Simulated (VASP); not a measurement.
Runs of VASP 6.6.1 on TePd. Symmetry: P-6m2, No. 187, hexagonal system. The conventional cell has a = 4.035 Å, b = 4.035 Å, c = 3.938 Å, α = 90.00°, β = 90.00°, γ = 120.00°. Pd (site symmetry -6m2) has 6 Te at 3.05 Å and 8 Pd at 3.94 to 4.03 Å within 4.1 Å. Within 4.1 Å of Te (site symmetry -6m2) lie 6 Pd at 3.05 Å and 8 Te at 3.94 to 4.03 Å. 

```csv
level,potentials or basis,spin,U,fixed moment (μB),k mesh,smearing,gap on the mesh (eV),pressure (GPa),moment (μB)
PBEsol+U,"VASP PAW PBE potentials, release 64 (Pd, Te)",collinear,Pd d U = 4.0 eV,-,5 × 5 × 5,gaussian 0.05 eV,none,-14.9,0.00
PBEsol+U,"VASP PAW PBE potentials, release 64 (Pd, Te)","collinear, zero start",Pd d U = 4.0 eV,-,5 × 5 × 5,gaussian 0.05 eV,none,-14.9,0.00
PBEsol+U,"VASP PAW PBE potentials, release 64 (Pd, Te)","collinear, zero start",Pd d U = 5.0 eV,0.0,5 × 5 × 5,gaussian 0.05 eV,-,-15.2,0.00
LDA+U,"VASP PAW LDA potentials, release 64 (Pd, Te)","collinear, zero start",Pd d U = 4.0 eV,-,5 × 5 × 5,gaussian 0.05 eV,none,(a),0.00
PBE+D3(BJ),"VASP PAW PBE potentials, release 64 (Pd, Te)",off,-,-,8 × 8 × 7,fermi-dirac 0.05 eV,none,-13.8,-
```

Alike in all rows: task single point; cell as given; cutoff (eV) 500.

Q: Fill in the values left out.

A: (a) -16.6.

Caveats: spin-orbit coupling is left out, which moves the levels of the heavy elements; the U is typed as a test and isn't derived for this compound (at least some runs); the PAW data sets were made with another functional, which shifts forces and pressure a little (at least some runs); the stress differs along the axes, from -18 to -13 GPa (at least some runs); the stress differs along the axes, from -19 to -13 GPa (at least some runs); the total moment is fixed, so each spin has its own Fermi level (at least some runs); the stress differs along the axes, from -20 to -15 GPa (at least some runs).

A k mesh can miss the band edges, and the runs leave out spin-orbit coupling on Pd, Te.

A gap of «none» marks levels without a gap at the run's occupations.

Wall times with 2 atoms in the input: PBEsol+U single point (3 runs), 12 to 26 s each; LDA+U single point, 25 s; PBE+D3(BJ) single point, 30 s. They ran on one MPI rank of various AMD EPYC and Intel Xeon processors. Launch command: `mpirun -np 1 vasp_std > vasp.out`. Each time covers all that its run computed. The hosts were shared with other jobs, which can slow a run.
